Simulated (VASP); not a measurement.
# MgZn2O3 (P1) in VASP: a series of runs

The runs below take MgZn2O3 through single point, with r2SCAN.

Everything below comes from runs of VASP 6.6.1. Logs are shortened: lines on timing, memory, paths and dates and some standing lists are left out, and cuts for length are marked.

**1. The cell of the first run**

The typed cell holds 6 atoms: a = 3.053 Å, b = 3.053 Å, c = 7.452 Å, α = 90.00°, β = 90.00°, γ = 120.00°.

**2. Single point, r2SCAN**

File POSCAR:

```
MgZn2O3
1.0
    3.0526000000      0.0000000000      0.0000000000
   -1.5263000000      2.6436300000      0.0000000000
    0.0000000000      0.0000000000      7.4520400000
Mg Zn O
1 2 3
Direct
    0.0911203920      0.0711695661      0.0216595724
    0.3647558953      0.6902894883      0.6561475784
    0.6306052505      0.3112530876      0.3502724086
    0.2606876324      0.6778104349      0.1791173960
    0.5783742090      0.2295014809      0.8378937848
    0.0812001275      0.1426315332      0.5016598140
```

File INCAR.step1:

```
  PREC = Accurate
  ENCUT = 520
  ISMEAR = -1
  SIGMA = 0.15
  LREAL = F
  LASPH = T
  NELM = 80
  NBANDS = 31
  GGA = PE
  ALGO = Normal
  EDIFF = 1E-4
  LWAVE = T
  LCHARG = F
```

File INCAR.step2:

```
  PREC = Accurate
  ENCUT = 520
  EDIFF = 1E-7
  ISMEAR = -1
  SIGMA = 0.15
  LREAL = F
  LASPH = T
  NELM = 80
  ALGO = Normal
  ISIF = 2
  LWAVE = F
  LCHARG = T
  METAGGA = R2SCAN
  LMIXTAU = T
  LELF = T
  LVHAR = T
  NBANDS = 31
  ISTART = 1
```

File KPOINTS:

```
Automatic mesh
0
Gamma
  3 3 1
```

Potentials or basis: VASP PAW PBE potentials, release 64 (Mg, Zn, O).

Launch:

```sh
cat potpaw_PBE.64/Mg/POTCAR potpaw_PBE.64/Zn/POTCAR potpaw_PBE.64/O/POTCAR > POTCAR
cp INCAR.step1 INCAR
mpirun -np 1 vasp_std > vasp.out
cp INCAR.step2 INCAR
mpirun -np 1 vasp_std > vasp.out
```

OUTCAR:

```text
PREC = Accurate
   ENCUT = 520
   EDIFF = 1E-7
   ISMEAR = -1
   LREAL = F
   LASPH = T
   NELM = 80
   ISIF = 2
   METAGGA = R2SCAN
   ISTART = 1

 ion  position               nearest neighbor table
   1  0.091  0.071  0.022-   5 1.90   4 1.93   4 2.03   5 2.31   4 2.49   5 2.63   3 2.84   3 3.09
                             3 3.18   2 3.18   2 3.23   2 3.33
   2  0.365  0.690  0.656-   6 1.85   5 1.97   6 2.23   5 2.27   6 2.28   5 2.49   3 2.81   3 2.85
                             3 2.99   1 3.18   1 3.23   1 3.33
   3  0.631  0.311  0.350-   6 1.87   6 2.03   4 2.10   4 2.11   4 2.33   6 2.47   2 2.81   1 2.84
                             2 2.85   2 2.99   1 3.09   1 3.18
   4  0.261  0.678  0.179-   1 1.93   1 2.03   3 2.10   3 2.11   3 2.33   1 2.49
   5  0.578  0.230  0.838-   1 1.90   2 1.97   2 2.27   1 2.31   2 2.49   1 2.63
   6  0.081  0.143  0.502-   2 1.85   3 1.87   3 2.03   2 2.23   2 2.28   3 2.47

  LATTYP: Found a hexagonal cell.
 ALAT       =     3.0526000000
 C/A-ratio  =     2.4412107711

  Lattice vectors:

 A1 = (   3.0526000000,   0.0000000000,   0.0000000000)
 A2 = (  -1.5263000000,   2.6436300000,   0.0000000000)
 A3 = (   0.0000000000,   0.0000000000,   7.4520400000)

Analysis of symmetry for initial positions (statically):
=====================================================================
 Subroutine PRICEL returns:
 Original cell was already a primitive cell.

 Routine SETGRP: Setting up the symmetry group for a
 hexagonal supercell.

 Subroutine GETGRP returns: Found  1 space group operations
 (whereof  1 operations were pure point group operations)
 out of a pool of 24 trial point group operations.

The static configuration has the point symmetry C_1 .

Analysis of symmetry for dynamics (positions and initial velocities):
=====================================================================
 Subroutine PRICEL returns:
 Original cell was already a primitive cell.

 Routine SETGRP: Setting up the symmetry group for a
 hexagonal supercell.

 Subroutine GETGRP returns: Found  1 space group operations
 (whereof  1 operations were pure point group operations)
 out of a pool of 24 trial point group operations.

The dynamic configuration has the point symmetry C_1 .

 Subroutine INISYM returns: Found  1 space group operations
 (whereof  1 operations are pure point group operations),
 and found     1 'primitive' translations

----------------------------------------------------------------------------------------

                                     Primitive cell

  volume of cell :      60.1376

  direct lattice vectors                    reciprocal lattice vectors
     3.052600000  0.000000000  0.000000000     0.327589596  0.189133880  0.000000000
    -1.526300000  2.643630000  0.000000000     0.000000000  0.378267761  0.000000000
     0.000000000  0.000000000  7.452040000     0.000000000  0.000000000  0.134191443

  length of vectors
     3.052600000  3.052600738  7.452040000     0.378267852  0.378267761  0.134191443

  position of ions in fractional coordinates (direct lattice)
     0.091120392  0.071169566  0.021659572
     0.364755895  0.690289488  0.656147578
     0.630605250  0.311253088  0.350272409
     0.260687632  0.677810435  0.179117396
     0.578374209  0.229501481  0.837893785
     0.081200127  0.142631533  0.501659814

  ion indices of the primitive-cell ions
   primitive index   ion index
                 1           1
                 2           2
                 3           3
                 4           4
                 5           5
                 6           6

----------------------------------------------------------------------------------------

 KPOINTS: Automatic mesh

Automatic generation of k-mesh.
 Grid dimensions read from file:
 generate k-points for:    3    3    1

 Generating k-lattice:

  Cartesian coordinates                     Fractional coordinates (reciprocal lattice)
     0.109196532  0.063044627  0.000000000     0.333333333  0.000000000  0.000000000
     0.000000000  0.126089254  0.000000000     0.000000000  0.333333333  0.000000000
     0.000000000  0.000000000  0.134191443     0.000000000  0.000000000  1.000000000

  Length of vectors
     0.126089284  0.126089254  0.134191443

  Shift w.r.t. Gamma in fractional coordinates (k-lattice)
     0.000000000  0.000000000  0.000000000

 Subroutine IBZKPT returns following result:
 ===========================================

 Found      5 irreducible k-points:

 Following reciprocal coordinates:
            Coordinates               Weight
  0.000000  0.000000  0.000000      1.000000
  0.333333  0.000000  0.000000      2.000000
  0.000000  0.333333  0.000000      2.000000
 -0.333333  0.333333  0.000000      2.000000
  0.333333  0.333333  0.000000      2.000000
   k-points           NKPTS =      5   k-points in BZ     NKDIM =      5   number of bands    NBANDS=     31
   number of dos      NEDOS =    301   number of ions     NIONS =      6
   total plane-waves  NPLWV =  32256
   dimension x,y,z NGX =    24 NGY =   24 NGZ =   56
   dimension x,y,z NGXF=    48 NGYF=   48 NGZF=  112
   ions per type =               1   2   3
   NGX,Y,Z   is equivalent  to a cutoff of  13.07, 13.07, 12.49 a.u.
   NGXF,Y,Z  is equivalent  to a cutoff of  26.14, 26.14, 24.99 a.u.
 SYSTEM =  unknown system
   PREC   = accura    normal or accurate (medium, high low for compatibility)
   ISTART =      1    job   : 0-new  1-cont  2-samecut
   ICHARG =      0    charge: 1-file 2-atom 10-const
   ISPIN  =      1    spin polarized calculation?
   LNONCOLLINEAR =      F non collinear calculations
   LSORBIT =      F    spin-orbit coupling
   LASPH  =      T    aspherical Exc in radial PAW
   ENCUT  =  520.0 eV  38.22 Ry    6.18 a.u.   5.68  5.68 13.86*2*pi/ulx,y,z
   NELM   =     80;   NELMIN=  2; NELMDL=  0     # of ELM steps
   EDIFF  = 0.1E-06   stopping-criterion for ELM
   LREAL  =      F    real-space projection
   EDIFFG = 0.1E-05   stopping-criterion for IOM
   NSW    =      0    number of steps for IOM
   IBRION =     -1    ionic relax: 0-MD 1-quasi-New 2-CG
   NFREE  =      0    steps in history (QN), initial steepest desc. (CG)
   ISIF   =      2    stress and relaxation
   ISYM   =      2    0-nonsym 1-usesym 2-fastsym
   POTIM  = 0.5000    time-step for ionic-motion
   TEBEG  =    0.0;   TEEND  =   0.0 temperature during run
   PSTRESS=    0.0 pullay stress
   NELECT =      44.0000    total number of electrons
   NUPDOWN=      -1.0000    fix difference up-down
   EMIN   =  10.00;   EMAX   =-10.00  energy-range for DOS
   EFERMI =   0.00;   METHOD = LEGACY
   ISMEAR =    -1;   SIGMA  =   0.15  broadening in eV -4-tet -1-fermi 0-gaus
   EFERMI_NEDOS =   21; number of points for ismear=-14 and -15
   IALGO  =     38    algorithm
   IMIX   =      4    mixing-type and parameters
     AMIX     =   0.40;   BMIX     =  1.00
     AMIX_MAG =   1.60;   BMIX_MAG =  1.00
  volume/ion in A,a.u.               =      10.02        67.64
  Fermi-wavevector in a.u.,A,eV,Ry     =   1.475176  2.787678 29.608235  2.176144
  Thomas-Fermi vector in A             =   2.589857
   LORBIT       =      0    0 simple, 1 ext, 2 COOP (PROOUT), +10 PAW based schemes
   METAGGA = R2SCAN    functional components
   LHFCALC =     F    Hartree Fock is set to
   AEXX    =    0.0000 exact exchange contribution
   IVDW    =     0    specifies the selected vdW correction
   LEPSILON=     F    determine dielectric tensor
   LRPA    =     F    only Hartree local field effects (RPA)
 non-spin polarized calculation
  energy-cutoff  :      520.00
  volume of cell :       60.14
 maximum number of plane-waves:      1623
   NGX = 11   NGY = 11   NGZ = 27

 number of electron      43.9999986 magnetization

 Free energy of the ion-electron system (eV)
  ---------------------------------------------------
  ext. energy  EPLUGINS =         0.00000000
  ---------------------------------------------------
  free energy    TOTEN  =       -50.75199436 eV

  energy without entropy =      -50.75068057  energy(sigma->0) =      -50.75133747

 E-fermi :   3.7762     XC(G=0): -12.2960

 val. band max:        2.8482700790   @ k =   0.0000   0.0000   0.0000
 cond. band min:       4.6654822836   @ k =   0.0000   0.0000   0.0000
 fundamental gap:      1.8172122047
 Fermi energy:         3.7762125284

 k-point     1 :       0.0000    0.0000    0.0000
  band No.  band energies     occupation
      1     -17.4385      2.00000
      2     -16.1411      2.00000
      3     -15.0092      2.00000
      4      -4.5662      2.00000
      5      -3.8628      2.00000
      6      -3.5733      2.00000
[... 23 lines left out ...]
     30      18.2332      0.00000
     31      19.2713      0.00000

 k-point     2 :       0.3333    0.0000    0.0000
  band No.  band energies     occupation
      1     -16.8393      2.00000
      2     -15.7176      2.00000
      3     -14.5766      2.00000
      4      -4.5753      2.00000
      5      -4.0171      2.00000
      6      -3.5820      2.00000
[... 23 lines left out ...]
     30      15.7501      0.00000
     31      16.8251      0.00000

 k-point     3 :       0.0000    0.3333    0.0000
  band No.  band energies     occupation
      1     -16.8430      2.00000
      2     -15.7187      2.00000
      3     -14.5738      2.00000
      4      -4.3978      2.00000
      5      -4.1532      2.00000
      6      -3.9017      2.00000
[... 23 lines left out ...]
     30      15.2155      0.00000
     31      17.0722      0.00000

 k-point     4 :      -0.3333    0.3333    0.0000
  band No.  band energies     occupation
      1     -16.8336      2.00000
      2     -15.7319      2.00000
      3     -14.5708      2.00000
      4      -4.5697      2.00000
      5      -4.0189      2.00000
      6      -3.6644      2.00000
[... 23 lines left out ...]
     30      14.7405      0.00000
     31      16.6511      0.00000

 k-point     5 :       0.3333    0.3333    0.0000
  band No.  band energies     occupation
      1     -16.5295      2.00000
      2     -15.4753      2.00000
      3     -14.3349      2.00000
      4      -4.4370      2.00000
      5      -4.2323      2.00000
      6      -3.6252      2.00000
[... 23 lines left out ...]
     30      14.2720      0.00000
     31      15.0923      0.00000

------------------------ aborting loop because EDIFF is reached ----------------------------------------

  FORCE on cell =-STRESS in cart. coord.  units (eV):
  Direction    XX          YY          ZZ          XY          YZ          ZX
  --------------------------------------------------------------------------------------
  -------------------------------------------------------------------------------------
  Total        2.3195805      2.5254340      2.4442568      0.3212470     -0.3305455     -0.9722017
  in kB       61.7979813     67.2823044     65.1195904      8.5586234     -8.8063537    -25.9012795
  external PRESSURE =      64.7332920 kB  Pullay stress =       0.0000000 kB

 VOLUME and BASIS-vectors are now :
 -----------------------------------------------------------------------------
  energy-cutoff  :      520.00
  volume of cell :       60.14
      direct lattice vectors                 reciprocal lattice vectors
     3.052600000  0.000000000  0.000000000     0.327589596  0.189133880  0.000000000
    -1.526300000  2.643630000  0.000000000     0.000000000  0.378267761  0.000000000
     0.000000000  0.000000000  7.452040000     0.000000000  0.000000000  0.134191443

 POSITION                                       TOTAL-FORCE (eV/Angst)
 -----------------------------------------------------------------------------------
      0.16953      0.18815      0.16141        -1.798835     -0.222754     -1.172317
      0.05987      1.82487      4.88964         0.031644      0.896219      2.849760
      1.44992      0.82284      2.61024         1.043691      0.484072     -1.685426
     -0.23877      1.79188      1.33479         0.612867     -0.293740      0.252551
      1.41526      0.60672      6.24402         1.081223      0.599347     -0.251397
      0.03017      0.37707      3.73839        -0.970589     -1.463145      0.006829
 -----------------------------------------------------------------------------------
    total drift:                               -0.013416     -0.019770      0.023339

  FREE ENERGIE OF THE ION-ELECTRON SYSTEM (eV)
  ---------------------------------------------------
  free  energy   TOTEN  =       -50.7519943567 eV

  energy  without entropy=      -50.7506805735  energy(sigma->0) =      -50.75133747
```

It took 2.8 min on 1 thread of AMD EPYC 7R13, shared host; peak memory 0.15 GiB.

Results:

```yaml
Free_energy: -50.7520 eV
Pressure: 6.5 GPa
Largest_force: 2.988 eV/Å
Band_gap_on_the_k_mesh: 1.82 eV, direct
```

Forces on the atoms (eV/Å):
```
Mg  -1.799 -0.223 -1.172
Zn   0.032  0.896  2.850
Zn   1.044  0.484 -1.685
O    0.613 -0.294  0.253
O    1.081  0.599 -0.251
O   -0.971 -1.463  0.007
```

Levels at points of the mesh, in eV from the valence-band top:
```
           k point  band 19  band 20  band 21  band 22  band 23  band 24  band 25  band 26
(0.00, 0.00, 0.00)    -1.30    -0.86    -0.41     0.00     1.82     5.30     5.96    10.50
```

Caveat: the k points lie up to 0.84 Å⁻¹ apart; the PAW data sets were made with another functional, which shifts forces and pressure a little. r2SCAN opens gaps a little over a GGA but as a rule still falls short of measured ones.

**3. Single point, r2SCAN**

File POSCAR:

```
MgZn2O3
1.0
    3.0526000000      0.0000000000      0.0000000000
   -1.5263000000      2.6436300000      0.0000000000
    0.0000000000      0.0000000000      7.4520400000
Mg Zn O
1 2 3
Direct
    0.0699422055      0.1097101334      0.0253832508
    0.4593446762      0.7441404433      0.6657232114
    0.6535177599      0.2785745358      0.3554398527
    0.2326088013      0.6631446155      0.1893861278
    0.6645655573      0.2279498266      0.8528750517
    0.0697896434      0.1395059067      0.5192643893
```

File INCAR.step1:

```
PREC = Accurate ; ENCUT = 520
ISMEAR = -1 ; SIGMA = 0.15
LREAL = False ; LASPH = True
NELM = 60 ; NBANDS = 31
GGA = PE ; ALGO = Normal
EDIFF = 1E-4 ; LWAVE = True
LCHARG = False
```

File INCAR.step2:

```
PREC = Accurate ; ENCUT = 520
EDIFF = 1E-6 ; ISMEAR = -1
SIGMA = 0.15 ; LREAL = False
LASPH = True ; NELM = 60
ALGO = Normal ; ISIF = 2
LWAVE = False ; LCHARG = False
METAGGA = R2SCAN ; LMIXTAU = True
NBANDS = 31 ; ISTART = 1
```

KPOINTS is that of step 2.

Potentials or basis: VASP PAW PBE potentials, release 64 (Mg, Zn, O).

Launch:

```sh
cat potpaw_PBE.64/Mg/POTCAR potpaw_PBE.64/Zn/POTCAR potpaw_PBE.64/O/POTCAR > POTCAR
cp INCAR.step1 INCAR
mpirun -np 1 vasp_std > vasp.out
cp INCAR.step2 INCAR
mpirun -np 1 vasp_std > vasp.out
```

It took 3 min on 1 thread of AMD EPYC 7R13, shared host; peak memory 0.15 GiB.

It converged, with:

```
Free energy            : -50.9169 eV
Pressure               : 6.5 GPa
Largest force          : 2.025 eV/Å
Band gap on the k mesh : 1.73 eV, direct
```

Forces on the atoms (eV/Å):
```
Mg   0.621 -0.969 -1.185
Zn  -0.355 -0.777  1.836
Zn  -0.546  0.105 -0.919
O    0.239  0.838  0.055
O   -0.930  0.856  0.584
O    0.972 -0.053 -0.371
```

Stress tensor (GPa, compression positive):
```
5.22 0.58 1.42
0.58 7.24 0.35
1.42 0.35 6.98
```

Levels at points of the mesh, in eV from the valence-band top:
```tsv
k point	band 18	band 19	band 20	band 21	band 22	band 23	band 24	band 25	band 26	band 27
(0.00, 0.00, 0.00)	-1.61	-1.13	-0.95	-0.58	0.00	1.73	5.32	5.98	10.70	10.93
```

Caveat: the k points lie up to 0.84 Å⁻¹ apart; the PAW data sets were made with another functional, which shifts forces and pressure a little.

[end of part 1 of 2]
